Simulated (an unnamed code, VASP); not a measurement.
**Zr2B3: VASP beside the unnamed code**

```
Zr B
1.0
     3.35233    0.00000    0.00000
    -1.67616    2.90320    0.00000
     0.00000    0.00000    5.21568
Zr B
2 3
Direct
  0.33333 0.66667 0.24500
  0.66667 0.33333 0.75500
  0.00000 0.00000 0.00000
  0.33333 0.66667 0.64500
  0.66667 0.33333 0.35500
```

Alike in both runs: task relaxation of cell and atoms; functional PBE; k mesh 6 × 6 × 4; occupations gaussian, width 0.1 eV; no spin polarisation.

|  | VASP | unnamed code |
| --- | --- | --- |
| version | VASP 6.6.1 | unnamed code |
| potentials or method | VASP PAW PBE potentials, release 64 (Zr_sv, B_h) | scalar-relativistic, plane waves, PAW |
| plane-wave cutoff (eV) | 1230 | 420 |
| valence electrons in the cell | 33 | 33 |

```tsv
	VASP	unnamed code	unnamed code less VASP
gap on the k mesh at the Fermi level, each at its own relaxed structure (eV)	none	none	-
relaxed volume (Å³/atom)	13.62	13.19	-0.424
relaxed length of the cell vector where the two differ most in proportion (Å)	4.979	7.257	+2.2780
```

A gap of «none» marks a metal or a gap that the smearing closes. One of these differences is far larger than is usual between the two programs; its cause wasn't traced.

The k mesh is coarse, so the values compare programs but aren't converged. Noted on VASP's run: the volume moved by over 15 %.

Time and hardware:

- unnamed code: 78 s of wall time on 1 thread (processor not recorded), started by `dft run input.yaml --threads 1 --pin off --max-ram 2560MiB --backend cpu --events-out ev --progress --plain --runs-dir out`.

Each time is that of a single run on a shared host, so it is rough. The unnamed code's time covers its whole relaxation, of 17 steps. The unnamed code was a development build.
